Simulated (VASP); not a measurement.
# GaN (R3m) in VASP: further runs, part 2 of 2

VASP 6.6.1.

### 3 Single point, r2SCAN

The input, POSCAR:

```
GaN
1.0
    0.5493012318      2.5589398848      2.5589398848
    2.5589398848      0.5493012318      2.5589398848
    2.5589398848      2.5589398848      0.5493012318
Ga N
1 1
Direct
    0.0000000000      0.0000000000      0.0000000000
    0.7500000000      0.7500000000      0.7500000000
```

The input, INCAR.step1:

```
PREC = Accurate ; ENCUT = 520
ISMEAR = 0 ; SIGMA = 0.05
LREAL = False ; LASPH = True
NELM = 60 ; NBANDS = 16
GGA = PE ; ALGO = Normal
EDIFF = 1E-4 ; LWAVE = True
LCHARG = False
```

The input, INCAR.step2:

```
PREC = Accurate ; ENCUT = 520
EDIFF = 1E-6 ; ISMEAR = 0
SIGMA = 0.05 ; LREAL = False
LASPH = True ; NELM = 60
ALGO = Normal ; ISIF = 2
LWAVE = False ; LCHARG = False
METAGGA = R2SCAN ; LMIXTAU = True
NBANDS = 16 ; ISTART = 1
```

The input, KPOINTS:

```
regular mesh
0
Gamma
  12 12 12
```

Potentials or basis: VASP PAW PBE potentials, release 64 (Ga_d, N).

Launch:

```bash
$ cat potpaw_PBE.64/Ga_d/POTCAR potpaw_PBE.64/N/POTCAR > POTCAR
$ cp INCAR.step1 INCAR
$ mpirun -np 1 vasp_std > vasp.out
$ cp INCAR.step2 INCAR
$ mpirun -np 1 vasp_std > vasp.out
```

OUTCAR:

```text
PREC = Accurate
   ENCUT = 520
   EDIFF = 1E-6
   ISMEAR = 0
   LREAL = False
   LASPH = True
   NELM = 60
   ISIF = 2
   METAGGA = R2SCAN
   ISTART = 1

 ion  position               nearest neighbor table
   1  0.000  0.000  0.000-   2 1.83   2 1.83   2 1.83
   2  0.750  0.750  0.750-   1 1.83   1 1.83   1 1.83

  LATTYP: Found a trigonal (rhomboedric) cell.
 ALAT       =     3.6603385788
 COS(alpha) =     0.6985651702

  Lattice vectors:

 A1 = (   0.5493012318,   2.5589398848,   2.5589398848)
[... 190 lines left out ...]
      5      -8.6873      2.00000
      6      -8.6873      2.00000
[... 433 lines left out ...]
      3      -8.9246      2.00000
      4      -8.6747      2.00000
      5      -8.6161      2.00000
      6      -6.6889      2.00000
[... 8 lines left out ...]
     15      24.1880      0.00000
     16      26.1283      0.00000

 [... further k-points ...]
[... 5 lines left out ...]
  --------------------------------------------------------------------------------------
  -------------------------------------------------------------------------------------
  Total        3.7814854      3.7814854      3.7814854     -4.7064548     -4.7064548     -4.7064548
  in kB      264.7097718    264.7097718    264.7097718   -329.4590496   -329.4590496   -329.4590496
  external PRESSURE =     264.7097718 kB  Pullay stress =       0.0000000 kB

 VOLUME and BASIS-vectors are now :
 -----------------------------------------------------------------------------
  energy-cutoff  :      520.00
  volume of cell :       22.89
      direct lattice vectors                 reciprocal lattice vectors
     0.549301232  2.558939885  2.558939885    -0.272916405  0.224685489  0.224685489
     2.558939885  0.549301232  2.558939885     0.224685489 -0.272916405  0.224685489
     2.558939885  2.558939885  0.549301232     0.224685489  0.224685489 -0.272916405

 POSITION                                       TOTAL-FORCE (eV/Angst)
 -----------------------------------------------------------------------------------
      0.00000      0.00000      0.00000        -0.132307     -0.132307     -0.132307
      4.25039      4.25039      4.25039         0.132307      0.132307      0.132307
 -----------------------------------------------------------------------------------
    total drift:                               -0.000344     -0.000344     -0.000344

  FREE ENERGIE OF THE ION-ELECTRON SYSTEM (eV)
  ---------------------------------------------------
  free  energy   TOTEN  =       -20.0624398747 eV

  energy  without entropy=      -20.0620645623  energy(sigma->0) =      -20.06225222
```

Run time: 3.5 min. Hardware: 1 thread of Intel Xeon Platinum 8559C (Emerald Rapids), shared host; peak memory 0.21 GiB.

What came out:

```yaml
Free_energy: -20.0624 eV
Pressure: 26.5 GPa
Largest_force: 0.229 eV/Å
Band_gap_on_the_k_mesh: zero (band 9 reaches 5.88 eV, above the bottom of band 10 at 5.72 eV)
```

Forces on the atoms (eV/Å):
```
Ga  -0.132 -0.132 -0.132
N    0.132  0.132  0.132
```

Caveat: the PAW data sets were made with another functional, which shifts forces and pressure a little.

### 4 Single point, r2SCAN

The input, POSCAR:

```
GaN
1.0
   -0.7124854420      1.9593349655      1.9593349655
    1.9593349655     -0.7124854420      1.9593349655
    1.9593349655      1.9593349655     -0.7124854420
Ga N
1 1
Direct
    0.0000000000      0.0000000000      0.0000000000
    0.7500000000      0.7500000000      0.7500000000
```

The input, INCAR.step1:

```
PREC = Accurate
ENCUT = 520
ISMEAR = 0
SIGMA = 0.05
LREAL = F
LASPH = T
NELM = 80
NBANDS = 16
GGA = PE
ALGO = Normal
EDIFF = 1E-4
LWAVE = T
LCHARG = F
```

The input, INCAR.step2:

```
PREC = Accurate
ENCUT = 520
EDIFF = 1E-7
ISMEAR = 0
SIGMA = 0.05
LREAL = F
LASPH = T
NELM = 80
ALGO = Normal
ISIF = 2
LWAVE = F
LCHARG = F
METAGGA = R2SCAN
LMIXTAU = T
NBANDS = 16
ISTART = 1
```

The input, KPOINTS:

```
Automatic mesh
0
Gamma
  12 12 12
```

Launch:

```bash
$ cat potpaw_PBE.64/Ga_d/POTCAR potpaw_PBE.64/N/POTCAR > POTCAR
$ cp INCAR.step1 INCAR
$ mpirun -np 1 vasp_std > vasp.out
$ cp INCAR.step2 INCAR
$ mpirun -np 1 vasp_std > vasp.out
```

Wall time 87 s (1 thread of Intel Xeon Platinum 8559C (Emerald Rapids), shared host); peak memory 0.19 GiB.

The run converged. Its results:

```
Free energy   : -14.9096 eV
Pressure      : 96.5 GPa
Largest force : 29.439 eV/Å
```

Forces on the atoms (eV/Å):
```
Ga   16.997  16.997  16.997
N   -16.997 -16.997 -16.997
```

Stress tensor (GPa, compression positive):
```
 96.48 114.26 114.26
114.26  96.48 114.26
114.26 114.26  96.48
```

Levels at points of the mesh, in eV from the Fermi level:
| k point | band 5 | band 6 | band 7 | band 8 | band 9 | band 10 | band 11 | band 12 | band 13 | band 14 |
| --- | --- | --- | --- | --- | --- | --- | --- | --- | --- | --- |
| (0.00, 0.00, 0.00) | -14.55 | -14.48 | -0.48 | -0.41 | -0.41 | 0.00 | 8.01 | 8.01 | 17.53 | 18.34 |
| (0.50, 0.00, 0.00) | -14.62 | -13.07 | -7.57 | -0.21 | -0.09 | 3.92 | 7.52 | 10.49 | 15.35 | 16.47 |
| (0.50, 0.50, 0.00) | -14.50 | -11.99 | -5.79 | -5.15 | -0.35 | 1.64 | 8.68 | 11.60 | 13.11 | 17.41 |
| (0.50, 0.50, 0.50) | -14.53 | -10.94 | -5.06 | -3.49 | -3.49 | 2.50 | 6.43 | 6.43 | 8.73 | 17.36 |

Caveat: the PAW data sets were made with another functional, which shifts forces and pressure a little.

### 5 The runs side by side

| cell | gap on the mesh (eV) | pressure (GPa) | largest force (eV/Å) |
| --- | --- | --- | --- |
| a = 2.923 Å, angles 75.3°, 2 atoms | 0.68 | 39.9 | 12.04 |
| a = 3.660 Å, angles 45.7°, 2 atoms | none | 26.5 | 0.23 |
| a = 2.861 Å, angles 82.7°, 2 atoms | - | 96.5 | 29.44 |

Alike in all rows: task single point; level r2SCAN; potentials or basis VASP PAW PBE potentials, release 64 (Ga_d, N); no spin polarisation; k mesh 12 × 12 × 12; cutoff (eV) 520; smearing gaussian 0.05 eV.

Caveats: the PAW data sets were made with another functional, which shifts forces and pressure a little.

Absolute energies hang on the potentials; compare differences alone.
